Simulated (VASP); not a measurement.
Wanted: the native input for a VASP 6.6.1 run.

* Task: single point
* Functional: PBE
* Dispersion: D3(BJ)
* Potentials or basis: VASP PAW PBE potentials, release 64 (Mo_sv, S)
* Cutoff: 520 eV
* k mesh: 14 × 14 × 3
* Occupations: gaussian, width 0.15 eV
* Spin: no spin polarisation
* Dipole correction: no
* Further INCAR settings: ALGO = Fast; EDIFF = 1e-07; NBANDS = 49

The structure of MoS2 lies in POSCAR:

```
MoS2
1.0
   -1.5671157456     -2.7143240927      0.0000000000
    1.5671157456     -2.7143240927      0.0000000000
    0.0000000000     -2.2619367439     21.0649660373
Mo S
3 6
Direct
    0.7055187624      0.7055187624      0.7067549704
    0.2744323742      0.2744323742      0.1413623019
    0.4899755683      0.4899755683      0.4240586361
    0.7916102390      0.7916102390      0.5001354265
    0.0071534330      0.0071534330      0.7828317607
    0.5760670449      0.5760670449      0.2174390923
    0.9727977035      0.9727977035      0.0652855116
    0.1883408976      0.1883408976      0.3479818458
    0.4038840917      0.4038840917      0.6306781800
```

This cell differs from its parent crystal: the part above a cut slid along it.

The input as run:

INCAR

```
  PREC = Accurate
  ENCUT = 520
  EDIFF = 1E-7
  ISMEAR = 0
  SIGMA = 0.15
  LREAL = False
  LASPH = True
  NELM = 100
  ALGO = Fast
  ISIF = 2
  LWAVE = False
  LCHARG = True
  GGA = PE
  IVDW = 12
  LELF = True
  LVHAR = True
  NBANDS = 49
```

KPOINTS

```
Automatic mesh
0
Gamma
  14 14 3
```

Potentials or basis: VASP PAW PBE potentials, release 64 (Mo_sv, S).

Launch:

```console
$ cat potpaw_PBE.64/Mo_sv/POTCAR potpaw_PBE.64/S/POTCAR > POTCAR
$ mpirun -np 1 vasp_std > vasp.out
```

It gave:

| Quantity | Value |
| --- | --- |
| Pressure | 0.0 GPa |
| Largest force | 0.071 eV/Å |
| Band gap on the k mesh | zero (bands 39 and 40 overlap by 0.46 eV) |
| Dispersion energy per atom | -0.411 eV |

Caveat: the cell differs from its parent crystal (the part above a cut slid along it).

Wall time 45 min on 1 thread of Oxide Virtual Turin-like Processor, on a shared host, peak memory 1 GiB.
